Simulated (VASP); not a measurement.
Write the native input for VASP 6.6.1 that does the following.

```
Task                   : single point
Functional             : PBE
Potentials or basis    : VASP PAW PBE potentials, release 64 (Si, C, O)
Cutoff                 : 520 eV
k mesh                 : 1 × 1 × 1
Occupations            : fermi-dirac, width 0.01 eV
Spin                   : no spin polarisation
Dipole correction      : no
Further INCAR settings : LREAL = Auto; ALGO = Normal; EDIFF = 1e-06; NBANDS = 89
```

The structure of Si16C16O (a cell with a defect) lies in POSCAR:

```
Si16C16O
1.0
    6.1879230300      0.0000000600      0.0000000000
   -3.0939615600      5.3588985100      0.0000000000
    0.0000000000      0.0000000000     10.1287833600
Si C O
16 16 1
Direct
    0.3285834846      0.1735680815      0.9326273986
    0.1681213246      0.3363288679      0.4352359708
   -0.0040722331      0.0052017796      0.6836826279
    0.0034430005      0.0008343302      0.1826243446
    0.3141825332      0.7174903194      0.9186569333
    0.1685164588      0.8378463027      0.4331657216
   -0.0063915251      0.5061441797      0.6816227699
    0.0154371616      0.5037725995      0.1844974866
    0.8349125736      0.1731139866      0.9315788910
    0.6730049156      0.3357692874      0.4366694680
    0.4983427612      0.0136533225      0.6806849892
    0.5060287292      0.0000874070      0.1824323299
    0.8448201640      0.6693485148      0.9353301698
    0.6678538764      0.8372462063      0.4335232962
    0.4954535130      0.5108600735      0.6850813065
    0.5145003519      0.4868123451      0.1978380980
    0.3290607172      0.1798975362      0.7435956096
    0.1762155416      0.3333036013      0.2459041485
    0.0005332726      0.0023821893      0.4948978287
   -0.0028787110      0.0040968141     -0.0057335713
    0.3247263081      0.6834889960      0.7375634376
    0.1722698011      0.8371111185      0.2422609063
    0.0029791405      0.5054473423      0.4956252659
    0.0220414997      0.5073095384     -0.0064322841
    0.8307423775      0.1719065897      0.7413795383
    0.6855241079      0.3269224496      0.2528159898
    0.5006069620      0.0053492687      0.4947725697
    0.5066979856      0.0342620095     -0.0065065684
    0.8260162861      0.6695480442      0.7468572120
    0.6686569951      0.8273486006      0.2434282769
    0.5021961019      0.5051948519      0.4956212480
    0.5402496371      0.4608010591      0.0146185779
   -0.4701146748     -0.3204304205      0.9829846144
```

The input as run:

INCAR

```
SYSTEM = Si16C16O
  ALGO = Normal
  EDIFF = 1E-6
  ENCUT = 520
  GGA = PE
  GGA_COMPAT = .False.
  ISIF = 2
  ISMEAR = -1
  LASPH = .True.
  LCHARG = .False.
  LREAL = Auto
  LWAVE = .False.
  NBANDS = 89
  NELM = 120
  PREC = Accurate
  SIGMA = 0.01
```

KPOINTS

```
k-points
0
Gamma
  1 1 1
  0 0 0
```

Potentials or basis: VASP PAW PBE potentials, release 64 (Si, C, O).

Launch:

```console
$ cat potpaw_PBE.64/Si/POTCAR potpaw_PBE.64/C/POTCAR potpaw_PBE.64/O/POTCAR > POTCAR
$ mpirun -np 1 vasp_gam > vasp.out
```

It gave:

```yaml
Pressure: 9.1 GPa
Largest_force: 0.130 eV/Å
Band_gap_on_the_k_mesh: 1.58 eV
```

Caveat: the k points lie up to 1.17 Å⁻¹ apart.

Run time: 41 s on 1 thread of Intel(R) Xeon(R) 6975P-C (Granite Rapids) (shared host), peak memory 0.4 GiB.
